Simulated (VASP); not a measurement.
Runs of VASP 6.6.1 on YbOs. The structure is that of space group Pm-3m (No. 221), or close to it. The cells are those of the table. 

```csv
cell,gap on the mesh (eV),pressure (GPa)
"a = 3.350 Å, 2 atoms",none,-3.8
"a = 3.328 Å, 2 atoms",none,(b)
"a = 3.404 Å, 2 atoms",none,-7.5
"a = 3.283 Å, 2 atoms",none,7.0
"a = 3.305 Å, 2 atoms",none,(a)
```

Alike in all rows: task single point; level r2SCAN; potentials or basis VASP PAW PBE potentials, release 64 (Yb, Os); no spin polarisation; k mesh 10 × 10 × 10; cutoff (eV) 520; smearing gaussian 0.05 eV.

Fill in the values left out.

(a) 3.6; (b) 0.5.

Caveats: the PAW data sets were made with another functional, which shifts forces and pressure a little; spin-orbit coupling is left out, which moves the levels of the heavy elements; without U or exact exchange the f levels are misplaced, which can close gaps and shift moments and volumes.

A k mesh can miss the band edges, and the runs leave out spin-orbit coupling on Os, Yb.

A gap of «none» marks levels without a gap at the run's occupations.

Timing: 5 timed runs behind this (r2SCAN single point; inputs of 2 atoms) took 87 s to 4 min of wall time each (median 2.9 min), on one MPI rank of Intel Xeon Platinum 8488C (Sapphire Rapids). Launch command: `mpirun -np 1 vasp_std > vasp.out`. The hosts were shared with other jobs, which can slow a run.
